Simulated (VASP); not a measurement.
# Mg (P6_3/mmc) in VASP: further runs

Mg is run at these levels: LDA; tasks: single point, relaxation of cell and atoms.

All numbers are computed with VASP 6.6.1; they aren't measurements. Logs are shortened: lines on timing, memory, paths and dates and some standing lists are left out, and cuts for length are marked.

### Step 1. The cell of the first run

Symmetry: P6_3/mmc, No. 194, hexagonal system. Conventional cell: a = 3.145 Å, b = 3.145 Å, c = 5.043 Å, α = 90.00°, β = 90.00°, γ = 120.00°. Mg (site symmetry -6m2) has 12 Mg at 3.11 to 3.14 Å within 4.1 Å.

### Step 2. Single point, LDA

Contents of INCAR:

```
SYSTEM = Mg
ALGO = Normal
EDIFF = 1E-7
ENCUT = 520
GGA = CA
ISIF = 2
ISMEAR = 0
LASPH = .True.
LCHARG = .True.
LELF = .True.
LREAL = .False.
LVHAR = .True.
LWAVE = .False.
NBANDS = 9
NELM = 100
PREC = Accurate
SIGMA = 0.1
```

Contents of KPOINTS:

```
k-points
0
Gamma
  18 18 8
  0 0 0
```

Contents of POSCAR:

```
Mg
1.0
    3.1447648707     -0.0000000029      0.0000000000
   -1.5723824329      2.7234462684      0.0000000000
    0.0000000000      0.0000000000      5.0427913250
Mg
2
Direct
    0.3333333333      0.6666666667      0.2500000000
    0.6666666667      0.3333333333      0.7500000000
```

Potentials or basis: VASP PAW LDA potentials, release 64 (Mg).

Launch:

```
cat potpaw_LDA.64/Mg/POTCAR > POTCAR
mpirun -np 1 vasp_std > vasp.out
```

OUTCAR:

```text
SYSTEM = Mg
   EDIFF = 1E-7
   ENCUT = 520
   GGA = CA
   ISIF = 2
   ISMEAR = 0
   LASPH = .True.
   LREAL = .False.
   NELM = 100
   PREC = Accurate

 ion  position               nearest neighbor table
   1  0.333  0.667  0.250-   2 3.11   2 3.11   2 3.11   2 3.11   2 3.11   2 3.11
   2  0.667  0.333  0.750-   1 3.11   1 3.11   1 3.11   1 3.11   1 3.11   1 3.11

  LATTYP: Found a hexagonal cell.
 ALAT       =     3.1447648707
 C/A-ratio  =     1.6035511500

  Lattice vectors:

 A1 = (   3.1447648707,  -0.0000000029,   0.0000000000)
 A2 = (  -1.5723824329,   2.7234462684,   0.0000000000)
 A3 = (   0.0000000000,   0.0000000000,   5.0427913250)

Analysis of symmetry for initial positions (statically):
=====================================================================
 Subroutine PRICEL returns:
 Original cell was already a primitive cell.

 Routine SETGRP: Setting up the symmetry group for a
 hexagonal supercell.

 Subroutine GETGRP returns: Found 24 space group operations
 (whereof 12 operations were pure point group operations)
 out of a pool of 24 trial point group operations.

The static configuration has the point symmetry D_3d.
 The point group associated with its full space group is D_6h.

Analysis of symmetry for dynamics (positions and initial velocities):
=====================================================================
 Subroutine PRICEL returns:
 Original cell was already a primitive cell.

 Routine SETGRP: Setting up the symmetry group for a
 hexagonal supercell.

 Subroutine GETGRP returns: Found 24 space group operations
 (whereof 12 operations were pure point group operations)
 out of a pool of 24 trial point group operations.

The dynamic configuration has the point symmetry D_3d.
 The point group associated with its full space group is D_6h.

 Subroutine INISYM returns: Found 24 space group operations
 (whereof 12 operations are pure point group operations),
 and found     1 'primitive' translations

----------------------------------------------------------------------------------------

                                     Primitive cell

  volume of cell :      43.1895

  direct lattice vectors                    reciprocal lattice vectors
     3.144764871 -0.000000003  0.000000000     0.317988798  0.183590918  0.000000000
    -1.572382433  2.723446268  0.000000000     0.000000000  0.367181836  0.000000000
     0.000000000  0.000000000  5.042791325     0.000000000  0.000000000  0.198302871
[... 89 lines left out ...]
   NFREE  =      0    steps in history (QN), initial steepest desc. (CG)
   ISIF   =      2    stress and relaxation
   ISYM   =      2    0-nonsym 1-usesym 2-fastsym
   POTIM  = 0.5000    time-step for ionic-motion
   TEBEG  =    0.0;   TEEND  =   0.0 temperature during run
   PSTRESS=    0.0 pullay stress
   NELECT =       4.0000    total number of electrons
   NUPDOWN=      -1.0000    fix difference up-down
   EMIN   =  10.00;   EMAX   =-10.00  energy-range for DOS
   EFERMI =   0.00;   METHOD = LEGACY
   ISMEAR =     0;   SIGMA  =   0.10  broadening in eV -4-tet -1-fermi 0-gaus
   EFERMI_NEDOS =   21; number of points for ismear=-14 and -15
   IALGO  =     38    algorithm
   IMIX   =      4    mixing-type and parameters
     AMIX     =   0.40;   BMIX     =  1.00
     AMIX_MAG =   1.60;   BMIX_MAG =  1.00
  volume/ion in A,a.u.               =      21.59       145.73
  Fermi-wavevector in a.u.,A,eV,Ry     =   0.740688  1.399698  7.464417  0.548619
  Thomas-Fermi vector in A             =   1.835150
   LORBIT       =      0    0 simple, 1 ext, 2 COOP (PROOUT), +10 PAW based schemes
   GGA     = CA    functional components
   LHFCALC =     F    Hartree Fock is set to
   AEXX    =    0.0000 exact exchange contribution
   IVDW    =     0    specifies the selected vdW correction
   LEPSILON=     F    determine dielectric tensor
   LRPA    =     F    only Hartree local field effects (RPA)
 non-spin polarized calculation
 Gauss-broadening in eV      SIGMA  =   0.10
  energy-cutoff  :      520.00
  volume of cell :       43.19
 maximum number of plane-waves:      1182
 NGX is ok and might be reduce to    24

 number of electron       4.0000000 magnetization

 Free energy of the ion-electron system (eV)
  ---------------------------------------------------
  ext. energy  EPLUGINS =         0.00000000
  ---------------------------------------------------
  free energy    TOTEN  =        -3.62390959 eV

  energy without entropy =       -3.61952399  energy(sigma->0) =       -3.62171679

 E-fermi :   2.8022     XC(G=0):  -8.8789

 val. band max:        2.8013736841   @ k =   0.3889   0.1111   0.3750
 cond. band min:       2.8089573523   @ k =   0.2778   0.1667   0.1250
 fundamental gap:      0.0075836682
 Fermi energy:         2.8021801026

 k-point     1 :       0.0000    0.0000    0.0000
  band No.  band energies     occupation
      1      -4.3921      2.00000
      2       1.1101      2.00000
      3       1.6394      2.00000
      4      13.9117      0.00000
      5      13.9117      0.00000
      6      14.0503      0.00000
      7      14.0503      0.00000
      8      15.0325      0.00000
      9      16.6063      0.00000
[... 265 lines left out ...]
 k-point    24 :       0.3889    0.1111    0.0000
  band No.  band energies     occupation
      1      -0.2871      2.00000
      2       1.8201      2.00000
      3       4.9151      0.00000
      4       5.5917      0.00000
      5       6.8879      0.00000
      6       7.0079      0.00000
      7       8.6972      0.00000
      8      12.1819      0.00000
      9      13.2615      0.00000

 [... further k-points ...]

------------------------ aborting loop because EDIFF is reached ----------------------------------------

  FORCE on cell =-STRESS in cart. coord.  units (eV):
  Direction    XX          YY          ZZ          XY          YZ          ZX
  --------------------------------------------------------------------------------------
  -------------------------------------------------------------------------------------
  Total       -0.0847305     -0.0847305     -0.0895401      0.0000000      0.0000000      0.0000000
  in kB       -3.1432008     -3.1432008     -3.3216201      0.0000000      0.0000000      0.0000000
  external PRESSURE =      -3.2026739 kB  Pullay stress =       0.0000000 kB

 VOLUME and BASIS-vectors are now :
 -----------------------------------------------------------------------------
  energy-cutoff  :      520.00
  volume of cell :       43.19
      direct lattice vectors                 reciprocal lattice vectors
     3.144764871 -0.000000003  0.000000000     0.317988798  0.183590918  0.000000000
    -1.572382433  2.723446268  0.000000000     0.000000000  0.367181836  0.000000000
     0.000000000  0.000000000  5.042791325     0.000000000  0.000000000  0.198302871

 POSITION                                       TOTAL-FORCE (eV/Angst)
 -----------------------------------------------------------------------------------
      0.00000      1.81563      1.26070        -0.000000      0.000000      0.000000
      1.57238      0.90782      3.78209         0.000000     -0.000000      0.000000
 -----------------------------------------------------------------------------------
    total drift:                                0.000000     -0.000000      0.000000

  FREE ENERGIE OF THE ION-ELECTRON SYSTEM (eV)
  ---------------------------------------------------
  free  energy   TOTEN  =        -3.6239095865 eV

  energy  without entropy=       -3.6195239859  energy(sigma->0) =       -3.62171679
```

Run time: 18 s. Hardware: 1 thread of Intel Xeon 8481C, shared host; peak memory 0.19 GiB.

Results:

```
Free energy            : -3.6239 eV
Pressure               : -0.3 GPa
Band gap on the k mesh : zero (bands 2 and 3 overlap by 2.20 eV)
```

### Step 3. Relaxation of cell and atoms, LDA

This run uses another cell than the first one, of 22.40 Å³/atom.

Contents of INCAR:

```
SYSTEM = Mg
  PREC = Accurate
  ENCUT = 600
  EDIFF = 1E-7
  ISMEAR = 0
  SIGMA = 0.1
  LREAL = .FALSE.
  LASPH = .TRUE.
  NELM = 100
  ALGO = Fast
  ISIF = 3
  LWAVE = .FALSE.
  LCHARG = .FALSE.
  IBRION = 2
  NSW = 100
  EDIFFG = -0.005
```

Contents of KPOINTS:

```
Automatic mesh
0
G
  18 18 8
  0 0 0
```

Contents of POSCAR:

```
Mg
1.0
    3.1720232900      0.0000000000      0.0000000000
   -1.5860116400      2.7470527500      0.0000000000
    0.0000000000      0.0000000000      5.1412049000
Mg
2
Direct
    0.3333333300      0.6666666700      0.2500000000
    0.6666666700      0.3333333300      0.7500000000
```

Potentials or basis: VASP PAW LDA potentials, release 64 (Mg).

Launch:

```
cat potpaw_LDA.64/Mg/POTCAR > POTCAR
mpirun -np 1 vasp_std > vasp.out
```

Run time: 1.9 min. Hardware: 1 thread of Intel Xeon 8481C, shared host; peak memory 0.22 GiB.

Results (log left out):

| Quantity | Value |
| --- | --- |
| Free energy | -3.6244 eV |
| Relaxed volume | 21.41 Å³/atom |
| Relaxed cell | a = 3.136 Å, b = 3.136 Å, c = 5.028 Å, α = 90.00°, β = 90.00°, γ = 120.00° |
| Space group after relaxing (to 0.1 Å) | P6_3/mmc (No. 194) |
| Energy gained by relaxing | 5.5 meV/atom |
| Ionic steps | 7 |
| Pressure after relaxing | 0.0 GPa |
| Band gap on the k mesh | zero (bands 2 and 3 overlap by 2.20 eV) |

Step by step:
| step | energy change (eV) | largest force (eV/Å) | pressure (GPa) | volume (Å³) |
| --- | --- | --- | --- | --- |
| 1 | 0.0000 | 0.0000 | -1.67 | 44.80 |
| 2 | -0.0102 | 0.0000 | -0.43 | 43.31 |
| 3 | -0.0109 | 0.0000 | 0.01 | 42.84 |
| 4 | -0.0109 | 0.0000 | 0.04 | 42.80 |
| 5 | -0.0110 | 0.0000 | 0.04 | 42.81 |
| 6 | -0.0111 | 0.0000 | 0.03 | 42.82 |
| 7 | -0.0111 | 0.0000 | 0.03 | 42.82 |

Final structure:
```
Mg
1.0
     3.13583    0.00000    0.00000
    -1.56791    2.71570    0.00000
     0.00000    0.00000    5.02761
Mg
2
Direct
  0.33333 0.66667 0.25000
  0.66667 0.33333 0.75000
```

Levels at points of the mesh, in eV from the Fermi level:
| k point | band 1 | band 2 | band 3 | band 4 | band 5 |
| --- | --- | --- | --- | --- | --- |
| (0.00, 0.00, 0.00) | -7.23 | -1.71 | -1.16 | 11.16 | 11.16 |
| (0.50, 0.00, 0.00) | -2.28 | -2.26 | 2.77 | 3.11 | 3.52 |
| (0.00, 0.00, 0.50) | -5.75 | -5.75 | 5.41 | 5.41 | 11.92 |
| (0.50, 0.00, 0.50) | -1.18 | -1.18 | -0.48 | -0.48 | 8.26 |

### Step 4. Single point, LDA

Contents of INCAR:

```
PREC = Accurate
ENCUT = 520
EDIFF = 1E-6
ISMEAR = 0
SIGMA = 0.1
LREAL = Auto
LASPH = True
NELM = 100
ALGO = Fast
ISIF = 2
LWAVE = False
LCHARG = False
NBANDS = 60
```

Contents of KPOINTS:

```
Automatic mesh
0
Gamma
  3 3 3
```

Contents of POSCAR:

```
Mg
1.0
    4.7171472987     -8.1703388052      0.0000000000
   -9.4342946122      0.0000000086      0.0000000000
    0.0000000000      0.0000000000    -10.0855826500
Mg
36
Direct
    0.4444444444      0.5555555556      0.3750000000
    0.4444444444      0.5555555556      0.8750000000
    0.1111111111      0.5555555556      0.3750000000
    0.1111111111      0.5555555556      0.8750000000
    0.7777777778      0.5555555556      0.3750000000
    0.7777777778      0.5555555556      0.8750000000
    0.4444444444      0.2222222222      0.3750000000
    0.4444444444      0.2222222222      0.8750000000
    0.1111111111      0.2222222222      0.3750000000
    0.1111111111      0.2222222222      0.8750000000
    0.7777777778      0.2222222222      0.3750000000
    0.7777777778      0.2222222222      0.8750000000
    0.4444444444      0.8888888889      0.3750000000
    0.4444444444      0.8888888889      0.8750000000
    0.1111111111      0.8888888889      0.3750000000
    0.1111111111      0.8888888889      0.8750000000
    0.7777777778      0.8888888889      0.3750000000
    0.7777777778      0.8888888889      0.8750000000
    0.5555555556      0.4444444444      0.1250000000
    0.5555555556      0.4444444444      0.6250000000
    0.2222222222      0.4444444444      0.1250000000
    0.2222222222      0.4444444444      0.6250000000
    0.8888888889      0.4444444444      0.1250000000
    0.8888888889      0.4444444444      0.6250000000
    0.5555555556      0.1111111111      0.1250000000
    0.5555555556      0.1111111111      0.6250000000
    0.2222222222      0.1111111111      0.1250000000
    0.2222222222      0.1111111111      0.6250000000
    0.8888888889      0.1111111111      0.1250000000
    0.8888888889      0.1111111111      0.6250000000
    0.5555555556      0.7777777778      0.1250000000
    0.5555555556      0.7777777778      0.6250000000
    0.2222222222      0.7777777778      0.1250000000
    0.2222222222      0.7777777778      0.6250000000
    0.8888888889      0.7777777778      0.1250000000
    0.8888888889      0.7777777778      0.6250000000
```

Launch:

```
cat potpaw_LDA.64/Mg/POTCAR > POTCAR
mpirun -np 1 vasp_std > vasp.out
```

Run time: 4.9 min. Hardware: 1 thread of Intel Xeon 8481C, shared host; peak memory 0.62 GiB.

Results (log left out):

- Free energy: -65.0511 eV
- Pressure: -0.2 GPa
- Band gap on the k mesh: zero (bands 36 and 37 overlap by 0.65 eV)

Levels at points of the mesh, in eV from the Fermi level:
```csv
k point,band 32,band 33,band 34,band 35,band 36,band 37,band 38,band 39
"(0.00, 0.00, 0.00)",0.33,0.33,0.52,0.52,0.52,0.52,0.52,0.52
```

### Step 5. Summary

| task | cell | k mesh | cutoff (eV) | gap on the mesh (eV) | pressure (GPa) |
| --- | --- | --- | --- | --- | --- |
| single point | a = 3.145, b = 3.145, c = 5.043 Å, angles 90.0, 90.0, 120.0°, 2 atoms, atomic positions A | 18 × 18 × 8 | 520 | none | -0.3 |
| relaxation of cell and atoms | relaxed from a = 3.172, b = 3.172, c = 5.141 Å, angles 90.0, 90.0, 120.0°, 2 atoms, atomic positions A | 18 × 18 × 8 | 600 | none | 0.0 |
| single point | a = 9.434, b = 9.434, c = 10.086 Å, angles 90.0, 90.0, 120.0°, 36 atoms, atomic positions B | 3 × 3 × 3 | 520 | none | -0.2 |

Alike in all rows: level LDA; potentials or basis VASP PAW LDA potentials, release 64 (Mg); no spin polarisation; smearing gaussian 0.1 eV.

Absolute energies hang on the potentials; compare differences alone.

The gap in the log of VASP goes by the Fermi energy; the results here count the filled bands.